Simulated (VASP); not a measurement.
# AlAs (F-43m) in VASP: settings compared, part 2 of 2

VASP 6.6.1.

## Step 4: Single point, PBE

File INCAR:

```
PREC     = Accurate       # precision mode
ENCUT    = 500            # plane-wave cutoff, eV
EDIFF    = 1E-6           # SCF threshold, eV
ISMEAR   = 0              # smearing method
SIGMA    = 0.01           # smearing width, eV
LREAL    = F              # projectors in reciprocal space
LASPH    = T              # aspherical terms in the spheres
NELM     = 120            # most SCF steps
ALGO     = Normal         # electronic algorithm
ISIF     = 2              # what is computed and relaxed
LWAVE    = F              # write WAVECAR
LCHARG   = T              # write CHGCAR
GGA      = PE             # functional
LELF     = T              # ELF
LVHAR    = T            
NBANDS   = 11             # bands
GGA_COMPAT= F
```

File KPOINTS:

```
regular mesh
0
Gamma
  6 6 6
```

File POSCAR:

```
AlAs
1.0
    0.0000000000      2.8389246373      2.8389246373
    2.8389246373      0.0000000000      2.8389246373
    2.8389246373      2.8389246373      0.0000000000
Al As
1 1
Direct
    0.0000000000      0.0000000000      0.0000000000
    0.2500000000      0.2500000000      0.2500000000
```

Potentials or basis: VASP PAW PBE potentials, release 64 (Al, As).

The run is started by

```bash
$ cat potpaw_PBE.64/Al/POTCAR potpaw_PBE.64/As/POTCAR > POTCAR
$ mpirun -np 1 vasp_std > vasp.out
```

OUTCAR:

```text
PREC = Accurate
   ENCUT = 500
   EDIFF = 1E-6
   ISMEAR = 0
   LREAL = F
   LASPH = T
   NELM = 120
   ISIF = 2
   GGA = PE

 ion  position               nearest neighbor table
   1  0.000  0.000  0.000-   2 2.46   2 2.46   2 2.46   2 2.46
   2  0.250  0.250  0.250-   1 2.46   1 2.46   1 2.46   1 2.46

  LATTYP: Found a face centered cubic cell.
 ALAT       =     5.6778492746

  Lattice vectors:

 A1 = (   0.0000000000,   2.8389246373,   2.8389246373)
 A2 = (   2.8389246373,   0.0000000000,   2.8389246373)
 A3 = (   2.8389246373,   2.8389246373,   0.0000000000)

Analysis of symmetry for initial positions (statically):
=====================================================================
 Subroutine PRICEL returns:
 Original cell was already a primitive cell.

 Routine SETGRP: Setting up the symmetry group for a
 face centered cubic supercell.

 Subroutine GETGRP returns: Found 24 space group operations
 (whereof 24 operations were pure point group operations)
 out of a pool of 48 trial point group operations.

The static configuration has the point symmetry T_d .

Analysis of symmetry for dynamics (positions and initial velocities):
=====================================================================
 Subroutine PRICEL returns:
 Original cell was already a primitive cell.

 Routine SETGRP: Setting up the symmetry group for a
 face centered cubic supercell.

 Subroutine GETGRP returns: Found 24 space group operations
 (whereof 24 operations were pure point group operations)
 out of a pool of 48 trial point group operations.

The dynamic configuration has the point symmetry T_d .

 Subroutine INISYM returns: Found 24 space group operations
 (whereof 24 operations are pure point group operations),
 and found     1 'primitive' translations

----------------------------------------------------------------------------------------

                                     Primitive cell

  volume of cell :      45.7606

  direct lattice vectors                    reciprocal lattice vectors
[... 107 lines left out ...]
   LEPSILON=     F    determine dielectric tensor
   LRPA    =     F    only Hartree local field effects (RPA)
 non-spin polarized calculation
 Gauss-broadening in eV      SIGMA  =   0.01
  energy-cutoff  :      500.00
  volume of cell :       45.76
 maximum number of plane-waves:      1211
 NGX is ok and might be reduce to    30
   NGX = 15   NGY = 15   NGZ = 15

 number of electron       7.9999999 magnetization

 Free energy of the ion-electron system (eV)
  ---------------------------------------------------
  ext. energy  EPLUGINS =         0.00000000
  ---------------------------------------------------
  free energy    TOTEN  =        -9.36914574 eV

  energy without entropy =       -9.36914574  energy(sigma->0) =       -9.36914574

 E-fermi :   3.9197     XC(G=0):  -9.0039

 val. band max:        3.8182322131   @ k =   0.0000   0.0000   0.0000
 cond. band min:       5.2653041322   @ k =   0.5000   0.5000   0.0000
 fundamental gap:      1.4470719192
 Fermi energy:         3.9196586642

 k-point     1 :       0.0000    0.0000    0.0000
  band No.  band energies     occupation
      1      -7.9962      2.00000
      2       3.8182      2.00000
      3       3.8182      2.00000
      4       3.8182      2.00000
      5       5.8067      0.00000
      6       8.0863      0.00000
      7       8.0863      0.00000
      8       8.0863      0.00000
      9      12.6382      0.00000
     10      12.8086      0.00000
     11      12.8086      0.00000
[... 197 lines left out ...]
 k-point    16 :      -0.3333    0.5000    0.1667
  band No.  band energies     occupation
      1      -6.0289      2.00000
      2      -1.3525      2.00000
      3       0.9110      2.00000
      4       1.1551      2.00000
      5       6.9874      0.00000
      6       7.9128      0.00000
      7      10.9033      0.00000
      8      11.5990      0.00000
      9      14.3482      0.00000
     10      16.0435      0.00000
     11      16.3246      0.00000

------------------------ aborting loop because EDIFF is reached ----------------------------------------

  FORCE on cell =-STRESS in cart. coord.  units (eV):
  Direction    XX          YY          ZZ          XY          YZ          ZX
  --------------------------------------------------------------------------------------
  -------------------------------------------------------------------------------------
  Total        0.5965567      0.5965567      0.5965567     -0.0000000      0.0000000     -0.0000000
  in kB       20.8867442     20.8867442     20.8867442     -0.0000000      0.0000000     -0.0000000
  external PRESSURE =      20.8867442 kB  Pullay stress =       0.0000000 kB

 VOLUME and BASIS-vectors are now :
 -----------------------------------------------------------------------------
  energy-cutoff  :      500.00
  volume of cell :       45.76
      direct lattice vectors                 reciprocal lattice vectors
     0.000000000  2.838924637  2.838924637    -0.176123027  0.176123027  0.176123027
     2.838924637  0.000000000  2.838924637     0.176123027 -0.176123027  0.176123027
     2.838924637  2.838924637  0.000000000     0.176123027  0.176123027 -0.176123027

 POSITION                                       TOTAL-FORCE (eV/Angst)
 -----------------------------------------------------------------------------------
      0.00000      0.00000      0.00000        -0.000000      0.000000     -0.000000
      1.41946      1.41946      1.41946         0.000000     -0.000000      0.000000
 -----------------------------------------------------------------------------------
    total drift:                               -0.000000     -0.000000     -0.000000

  FREE ENERGIE OF THE ION-ELECTRON SYSTEM (eV)
  ---------------------------------------------------
  free  energy   TOTEN  =        -9.3691457447 eV

  energy  without entropy=       -9.3691457447  energy(sigma->0) =       -9.36914574
```

OSZICAR:

```text
N       E                     dE             d eps       ncg     rms          rms(c)
DAV:   1     0.132140211815E+02    0.13214E+02   -0.29461E+03   352   0.526E+02
DAV:   2    -0.873181139637E+01   -0.21946E+02   -0.20623E+02   462   0.864E+01
DAV:   3    -0.958688784064E+01   -0.85508E+00   -0.85374E+00   459   0.171E+01
DAV:   4    -0.959273815253E+01   -0.58503E-02   -0.58498E-02   406   0.157E+00
DAV:   5    -0.959285704247E+01   -0.11889E-03   -0.11889E-03   434   0.212E-01    0.320E+00
DAV:   6    -0.940144702468E+01    0.19141E+00   -0.33885E-01   385   0.210E+00    0.186E+00
DAV:   7    -0.936824298625E+01    0.33204E-01   -0.16931E-01   403   0.161E+00    0.679E-01
DAV:   8    -0.936888908038E+01   -0.64609E-03   -0.11329E-02   385   0.499E-01    0.109E-01
DAV:   9    -0.936900469377E+01   -0.11561E-03   -0.41426E-04   421   0.116E-01    0.617E-02
DAV:  10    -0.936914229558E+01   -0.13760E-03   -0.18572E-04   384   0.726E-02    0.699E-03
DAV:  11    -0.936914582904E+01   -0.35335E-05   -0.20235E-05   426   0.192E-02    0.605E-03
DAV:  12    -0.936914574474E+01    0.84300E-07   -0.19062E-06   394   0.674E-03
   1 F= -.93691457E+01 E0= -.93691457E+01  d E =-.164703E-48
```

It took 8.3 s on 1 thread of Intel Xeon 6975P-C (Granite Rapids), shared host; peak memory 0.16 GiB.

Results:

```
Free energy            : -9.3691 eV
Pressure               : 2.1 GPa
Band gap on the k mesh : 1.45 eV (least direct gap 1.99 eV)
```

A k mesh can miss the band edges.

## Step 5: Single point, PBE

File INCAR:

```
SYSTEM = AlAs
  PREC = Accurate
  ENCUT = 500
  EDIFF = 1E-6
  ISMEAR = 0
  SIGMA = 0.01
  LREAL = .False.
  LASPH = .True.
  NELM = 120
  ALGO = Normal
  ISIF = 2
  LWAVE = .False.
  LCHARG = .True.
  GGA = PE
  LELF = .True.
  LVHAR = .True.
  NBANDS = 11
  GGA_COMPAT = .False.
```

File KPOINTS:

```
Automatic mesh
0
Gamma
  6 6 6
  0 0 0
```

POSCAR is that of step 4.

Potentials or basis: VASP PAW PBE potentials, release 64 (Al, As).

The run is started by

```bash
$ cat potpaw_PBE.64/Al/POTCAR potpaw_PBE.64/As/POTCAR > POTCAR
$ mpirun -np 1 vasp_std > vasp.out
```

OUTCAR:

```text
SYSTEM = AlAs
   PREC = Accurate
   ENCUT = 500
   EDIFF = 1E-6
   ISMEAR = 0
   LREAL = .False.
   LASPH = .True.
   NELM = 120
   ISIF = 2
   GGA = PE

 ion  position               nearest neighbor table
   1  0.000  0.000  0.000-   2 2.46   2 2.46   2 2.46   2 2.46
   2  0.250  0.250  0.250-   1 2.46   1 2.46   1 2.46   1 2.46

  LATTYP: Found a face centered cubic cell.
 ALAT       =     5.6778492746

  Lattice vectors:

 A1 = (   0.0000000000,   2.8389246373,   2.8389246373)
 A2 = (   2.8389246373,   0.0000000000,   2.8389246373)
 A3 = (   2.8389246373,   2.8389246373,   0.0000000000)

Analysis of symmetry for initial positions (statically):
=====================================================================
 Subroutine PRICEL returns:
 Original cell was already a primitive cell.

 Routine SETGRP: Setting up the symmetry group for a
 face centered cubic supercell.

 Subroutine GETGRP returns: Found 24 space group operations
 (whereof 24 operations were pure point group operations)
 out of a pool of 48 trial point group operations.

The static configuration has the point symmetry T_d .

Analysis of symmetry for dynamics (positions and initial velocities):
=====================================================================
 Subroutine PRICEL returns:
 Original cell was already a primitive cell.

 Routine SETGRP: Setting up the symmetry group for a
 face centered cubic supercell.

 Subroutine GETGRP returns: Found 24 space group operations
 (whereof 24 operations were pure point group operations)
 out of a pool of 48 trial point group operations.

The dynamic configuration has the point symmetry T_d .

 Subroutine INISYM returns: Found 24 space group operations
 (whereof 24 operations are pure point group operations),
 and found     1 'primitive' translations

----------------------------------------------------------------------------------------

[... 109 lines left out ...]
   LHFCALC =     F    Hartree Fock is set to
   AEXX    =    0.0000 exact exchange contribution
   IVDW    =     0    specifies the selected vdW correction
   LEPSILON=     F    determine dielectric tensor
   LRPA    =     F    only Hartree local field effects (RPA)
 non-spin polarized calculation
 Gauss-broadening in eV      SIGMA  =   0.01
  energy-cutoff  :      500.00
  volume of cell :       45.76
 maximum number of plane-waves:      1211
 NGX is ok and might be reduce to    30
   NGX = 15   NGY = 15   NGZ = 15

 number of electron       7.9999999 magnetization

 Free energy of the ion-electron system (eV)
  ---------------------------------------------------
  ext. energy  EPLUGINS =         0.00000000
  ---------------------------------------------------
  free energy    TOTEN  =        -9.36914574 eV

  energy without entropy =       -9.36914574  energy(sigma->0) =       -9.36914574

 E-fermi :   3.9197     XC(G=0):  -9.0039

 val. band max:        3.8182322131   @ k =   0.0000   0.0000   0.0000
 cond. band min:       5.2653041322   @ k =   0.5000   0.5000   0.0000
 fundamental gap:      1.4470719192
 Fermi energy:         3.9196586642

 k-point     1 :       0.0000    0.0000    0.0000
  band No.  band energies     occupation
      1      -7.9962      2.00000
      2       3.8182      2.00000
      3       3.8182      2.00000
      4       3.8182      2.00000
      5       5.8067      0.00000
      6       8.0863      0.00000
      7       8.0863      0.00000
      8       8.0863      0.00000
      9      12.6382      0.00000
     10      12.8086      0.00000
     11      12.8086      0.00000
[... 197 lines left out ...]
 k-point    16 :      -0.3333    0.5000    0.1667
  band No.  band energies     occupation
      1      -6.0289      2.00000
      2      -1.3525      2.00000
      3       0.9110      2.00000
      4       1.1551      2.00000
      5       6.9874      0.00000
      6       7.9128      0.00000
      7      10.9033      0.00000
      8      11.5990      0.00000
      9      14.3482      0.00000
     10      16.0435      0.00000
     11      16.3246      0.00000

------------------------ aborting loop because EDIFF is reached ----------------------------------------

  FORCE on cell =-STRESS in cart. coord.  units (eV):
  Direction    XX          YY          ZZ          XY          YZ          ZX
  --------------------------------------------------------------------------------------
  -------------------------------------------------------------------------------------
  Total        0.5965567      0.5965567      0.5965567     -0.0000000      0.0000000     -0.0000000
  in kB       20.8867442     20.8867442     20.8867442     -0.0000000      0.0000000     -0.0000000
  external PRESSURE =      20.8867442 kB  Pullay stress =       0.0000000 kB

 VOLUME and BASIS-vectors are now :
 -----------------------------------------------------------------------------
  energy-cutoff  :      500.00
  volume of cell :       45.76
      direct lattice vectors                 reciprocal lattice vectors
     0.000000000  2.838924637  2.838924637    -0.176123027  0.176123027  0.176123027
     2.838924637  0.000000000  2.838924637     0.176123027 -0.176123027  0.176123027
     2.838924637  2.838924637  0.000000000     0.176123027  0.176123027 -0.176123027

 POSITION                                       TOTAL-FORCE (eV/Angst)
 -----------------------------------------------------------------------------------
      0.00000      0.00000      0.00000        -0.000000      0.000000     -0.000000
      1.41946      1.41946      1.41946         0.000000     -0.000000      0.000000
 -----------------------------------------------------------------------------------
    total drift:                               -0.000000     -0.000000     -0.000000

  FREE ENERGIE OF THE ION-ELECTRON SYSTEM (eV)
  ---------------------------------------------------
  free  energy   TOTEN  =        -9.3691457447 eV

  energy  without entropy=       -9.3691457447  energy(sigma->0) =       -9.36914574
```

OSZICAR:

```text
N       E                     dE             d eps       ncg     rms          rms(c)
DAV:   1     0.132140211815E+02    0.13214E+02   -0.29461E+03   352   0.526E+02
DAV:   2    -0.873181139637E+01   -0.21946E+02   -0.20623E+02   462   0.864E+01
DAV:   3    -0.958688784064E+01   -0.85508E+00   -0.85374E+00   459   0.171E+01
DAV:   4    -0.959273815253E+01   -0.58503E-02   -0.58498E-02   406   0.157E+00
DAV:   5    -0.959285704247E+01   -0.11889E-03   -0.11889E-03   434   0.212E-01    0.320E+00
DAV:   6    -0.940144702468E+01    0.19141E+00   -0.33885E-01   385   0.210E+00    0.186E+00
DAV:   7    -0.936824298625E+01    0.33204E-01   -0.16931E-01   403   0.161E+00    0.679E-01
DAV:   8    -0.936888908038E+01   -0.64609E-03   -0.11329E-02   385   0.499E-01    0.109E-01
DAV:   9    -0.936900469377E+01   -0.11561E-03   -0.41426E-04   421   0.116E-01    0.617E-02
DAV:  10    -0.936914229558E+01   -0.13760E-03   -0.18572E-04   384   0.726E-02    0.699E-03
DAV:  11    -0.936914582904E+01   -0.35335E-05   -0.20235E-05   426   0.192E-02    0.605E-03
DAV:  12    -0.936914574474E+01    0.84300E-07   -0.19062E-06   394   0.674E-03
   1 F= -.93691457E+01 E0= -.93691457E+01  d E =-.164703E-48
```

It took 9.7 s on 1 thread of Intel Xeon 6975P-C (Granite Rapids), shared host; peak memory 0.16 GiB.

Results:

- Free energy: -9.3691 eV
- Pressure: 2.1 GPa
- Band gap on the k mesh: 1.45 eV (least direct gap 1.99 eV)

Levels at points of the mesh, in eV from the valence-band top:
| k point | band 1 | band 2 | band 3 | band 4 | band 5 | band 6 | band 7 | band 8 |
| --- | --- | --- | --- | --- | --- | --- | --- | --- |
| (0.00, 0.00, 0.00) | -11.81 | 0.00 | 0.00 | 0.00 | 1.99 | 4.27 | 4.27 | 4.27 |
| (0.50, 0.00, 0.00) | -10.41 | -5.53 | -0.82 | -0.82 | 2.11 | 4.67 | 4.67 | 7.73 |
| (0.50, 0.50, 0.00) | -9.87 | -5.40 | -2.16 | -2.16 | 1.45 | 2.29 | 10.26 | 10.26 |

A k mesh can miss the band edges.

## Step 6: Single point, r2SCAN

POSCAR is that of step 5.

File INCAR.step1:

```
ALGO = Normal
EDIFF = 1E-5
ENCUT = 550
GGA = PE
GGA_COMPAT = F
ISMEAR = 0
LASPH = T
LCHARG = F
LREAL = F
LWAVE = T
NBANDS = 11
NELM = 120
PREC = Accurate
SIGMA = 0.01
```

File INCAR.step2:

```
ALGO = Normal
EDIFF = 1E-6
ENCUT = 550
GGA_COMPAT = F
ISIF = 2
ISMEAR = 0
ISTART = 1
LASPH = T
LCHARG = T
LELF = T
LMIXTAU = T
LREAL = F
LVHAR = T
LWAVE = F
METAGGA = R2SCAN
NBANDS = 11
NELM = 120
PREC = Accurate
SIGMA = 0.01
```

File KPOINTS:

```
k-points
0
Gamma
  4 4 4
```

Potentials or basis: VASP PAW PBE potentials, release 64 (Al, As).

The run is started by

```bash
$ cat potpaw_PBE.64/Al/POTCAR potpaw_PBE.64/As/POTCAR > POTCAR
$ cp INCAR.step1 INCAR
$ mpirun -np 1 vasp_std > vasp.out
$ cp INCAR.step2 INCAR
$ mpirun -np 1 vasp_std > vasp.out
```

Wall time 23 s (1 thread of Intel Xeon 6975P-C (Granite Rapids), shared host); peak memory 0.18 GiB.

It converged, with:

```yaml
Free_energy: -22.5942 eV
Pressure: 0.2 GPa
Band_gap_on_the_k_mesh: 1.78 eV (least direct gap 2.63 eV)
```

Levels at points of the mesh, in eV from the valence-band top:
```tsv
k point	band 1	band 2	band 3	band 4	band 5	band 6	band 7	band 8	band 9
(0.00, 0.00, 0.00)	-12.26	0.00	0.00	0.00	2.63	4.68	4.68	4.68	9.48
(0.50, 0.00, 0.00)	-10.79	-5.66	-0.85	-0.85	2.60	5.08	5.08	8.35	11.98
(0.50, 0.50, 0.00)	-10.22	-5.52	-2.23	-2.23	1.78	2.67	11.10	11.10	12.60
```

Caveat: the k points lie up to 0.48 Å⁻¹ apart; the PAW data sets were made with another functional, which shifts forces and pressure a little.

## Step 7: Summary

```csv
level,k mesh,cutoff (eV),gap on the mesh (eV),pressure (GPa)
PBE,4 × 4 × 4,500,1.43,2.4
PBEsol,4 × 4 × 4,500,1.30,0.4
PBE,6 × 6 × 6,500,1.45,2.1
r2SCAN,4 × 4 × 4,550,1.78,0.2
```

Alike in all rows: task single point; potentials or basis VASP PAW PBE potentials, release 64 (Al, As); no spin polarisation; cell as given; smearing gaussian 0.01 eV.

Caveats: some runs use coarse meshes; the PAW data sets were made with another functional, which shifts forces and pressure a little (at least some runs).

Total energies depend on the potentials used, so only differences within one code and one set of settings carry meaning.
